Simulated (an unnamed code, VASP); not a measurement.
**Two plane-wave programs on CdIr**

INCAR

```
SYSTEM = CdIr
  ALGO = Normal
  EDIFF = 1E-7
  EDIFFG = -0.04
  ENCUT = 630
  GGA = PE
  GGA_COMPAT = .FALSE.
  IBRION = 2
  ISIF = 3
  ISMEAR = 0
  LASPH = .TRUE.
  LCHARG = .FALSE.
  LREAL = .FALSE.
  LWAVE = .FALSE.
  NELM = 120
  NELMIN = 4
  NSW = 90
  PREC = Accurate
  SIGMA = 0.1
```

Contents of KPOINTS:

```
k-points
0
G
  6 6 4
  0 0 0
```

The input POSCAR:

```
CdIr
1.0
    5.3452985478      0.0000000000      0.0000000000
   -2.6726492739      4.6291643332      0.0000000000
    0.0000000000      0.0000000000      4.3126840556
Cd Ir
3 3
Direct
    0.5000000000      0.0000000000      0.0000000000
    0.5000000000      0.5000000000      0.0000000000
    0.0000000000      0.5000000000      0.0000000000
    0.0000000000      0.0000000000      0.0000000000
    0.3333333333      0.6666666667      0.5000000000
    0.6666666667      0.3333333333      0.5000000000
```

Input for the unnamed code:

```yaml
crystal:
  lattice:
    - [5.3452985478, 0.0, 0.0]
    - [-2.6726492739, 4.6291643332, 0.0]
    - [0.0, 0.0, 4.3126840556]
  atoms:
    - { symbol: Cd, position: [0.5, 0.0, 0.0] }
    - { symbol: Cd, position: [0.5, 0.5, 0.0] }
    - { symbol: Cd, position: [0.0, 0.5, 0.0] }
    - { symbol: Ir, position: [0.0, 0.0, 0.0] }
    - { symbol: Ir, position: [0.3333333333, 0.6666666667, 0.5] }
    - { symbol: Ir, position: [0.6666666667, 0.3333333333, 0.5] }
basis:
  ecutwfc: 420
kpoints:
  mp_grid: { grid: [6, 6, 4] }
hamiltonian:
  xc: pbe
scf:
  occupations: { method: gaussian, width: 0.1 }
  lower_state_search: "off"
output:
  forces: true
  stress: true
  eigenvalues: true
relax:
  adjacent_minimum: "off"
  f_tol: 0.04
  max_steps: 70
  cell: { stress_tol: 0.4 }
```

Alike in both runs: task relaxation of cell and atoms; functional PBE; k mesh 6 × 6 × 4; occupations gaussian, width 0.1 eV; no spin polarisation.

```csv
,VASP,unnamed code
version,VASP 6.6.1,unnamed code
potentials or method,"VASP PAW PBE potentials, release 64 (Cd_sv_GW, Ir_sv_GW)","scalar-relativistic, plane waves, PAW"
plane-wave cutoff (eV),630,420
valence electrons in the cell,111,111
```

The unnamed code gave:

* gap on the k mesh at the Fermi level, each at its own relaxed structure (eV): none
* relaxed volume (Å³/atom): 20.18
* relaxed length of the cell vector where the two differ most in proportion (Å): 4.523

Task: Which values does VASP return?

Result: gap on the k mesh at the Fermi level, each at its own relaxed structure (eV): none; relaxed volume (Å³/atom): 20.04; relaxed length of the cell vector where the two differ most in proportion (Å): 4.508.

A gap of «none» marks a metal or a gap that the smearing closes.

The k mesh is coarse, so the values compare programs but aren't converged. Neither program's run includes spin-orbit coupling.

Time and hardware:

- unnamed code: 13 s of wall time on 1 thread of an Intel Xeon 6975P-C (Granite Rapids), started by `dft run input.yaml --threads 1 --pin off --max-ram 2560MiB --backend cpu --events-out ev --progress --plain --runs-dir out`.

Each time is that of a single run on a host shared with other jobs, which can slow it. The unnamed code's time covers its whole relaxation, of 3 steps. The unnamed code was a development build. These times show the scale of the cost.
